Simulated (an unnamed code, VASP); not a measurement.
**One calculation of Al2Cu, two programs**

```
Al Cu
1.0
     4.08147    0.00000    0.00000
     0.00000    4.08147    0.00000
     0.00000    0.00000    2.84545
Al Cu
2 1
Direct
  0.50000 0.00000 0.50000
  0.00000 0.50000 0.50000
  0.00000 0.00000 0.00000
```

Alike in both runs: functional r2SCAN; dispersion rVV10; k mesh 10 × 10 × 14; occupations gaussian, width 0.1 eV; no spin polarisation.

The unnamed code relaxed the structure, and its values are those at the end. VASP's run is a single point on that final structure, the one shown.

```csv
,VASP,unnamed code
version,VASP 6.6.1,unnamed code
potentials or method,"VASP PAW PBE potentials, release 64 (Al, Cu)","scalar-relativistic, plane waves, PAW"
plane-wave cutoff (eV),520,500
valence electrons in the cell,17,25
```

```csv
,VASP,unnamed code,unnamed code less VASP
gap on the k mesh at the Fermi level (eV),none,none,-
pressure (GPa),-0.2,0.0,+0.19
```

VASP's potentials were made for PBE, not for r2SCAN. A gap of «none» marks a metal or a gap that the smearing closes. VASP's potentials hold 17 valence electrons a cell and the unnamed code's 25, so a difference there can come from the potentials and not from the codes.

Cost of the runs:

|  | unnamed code | VASP |
| --- | --- | --- |
| wall time | 39 s | not given |
| run on | 2 threads | 1 core |
| processor | Intel Xeon 6975P-C (Granite Rapids) | Intel Xeon Platinum 8488C (Sapphire Rapids) |
| launch command | `dft run input.yaml --threads 2 --pin off --max-ram 5120MiB --backend cpu --events-out ev --progress --plain --runs-dir out` | `mpirun -np 1 vasp_std > vasp.out` |

Each run was timed once on a shared host, so it is rough. The unnamed code's time covers its whole relaxation, of 5 steps. The unnamed code was a development build.
